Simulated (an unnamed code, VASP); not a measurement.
## One calculation of BaBCl3, two programs

```
Ba B Cl
1.0
     4.13796    0.00000    0.00000
     0.00000    4.13796    0.00000
     0.00000    0.00000   11.82273
Ba B Cl
1 1 3
Cartesian
  0.0000 0.0000 0.0000
  0.0000 0.0000 5.9114
  0.0000 2.0690 1.9659
  2.0690 0.0000 9.8568
  2.0690 2.0690 5.9114
```

Alike in both runs: functional PBE; k mesh 8 × 8 × 4; occupations gaussian, width 0.02 eV; no spin polarisation.

The unnamed code relaxed the structure, and its values are those at the end. VASP's run is a single point on that final structure, the one shown.

|  | VASP | unnamed code |
| --- | --- | --- |
| version | VASP 6.6.1 | unnamed code |
| potentials or method | VASP PAW PBE potentials, release 64 (Ba_sv, B, Cl) | scalar-relativistic, plane waves, PAW |
| plane-wave cutoff (eV) | 520 | 420 |
| valence electrons in the cell | 34 | 34 |

|  | VASP | unnamed code | unnamed code less VASP |
| --- | --- | --- | --- |
| gap on the k mesh at the Fermi level (eV) | 1.83 | 1.83 | +0.001 |
| least direct gap on the mesh (eV) | 1.83 | 1.83 | +0.001 |
| pressure (GPa) | 0.3 | 0.0 | -0.30 |
| rms of the force components (eV/Å) | 0.048 | 0.000 | -0.0476 |

Neither program's run includes spin-orbit coupling.

Time and hardware:

- unnamed code: 60 s of wall time on 1 thread of an Intel Xeon 6975P-C (Granite Rapids), started by `dft run input.yaml --threads 1 --pin off --max-ram 2560MiB --backend cpu --events-out ev --progress --plain --runs-dir out`.

Each run was timed once on a host shared with other jobs, which can slow it. The unnamed code's time covers its whole relaxation, of 6 steps. The unnamed code was a development build. These times show the scale of the cost.
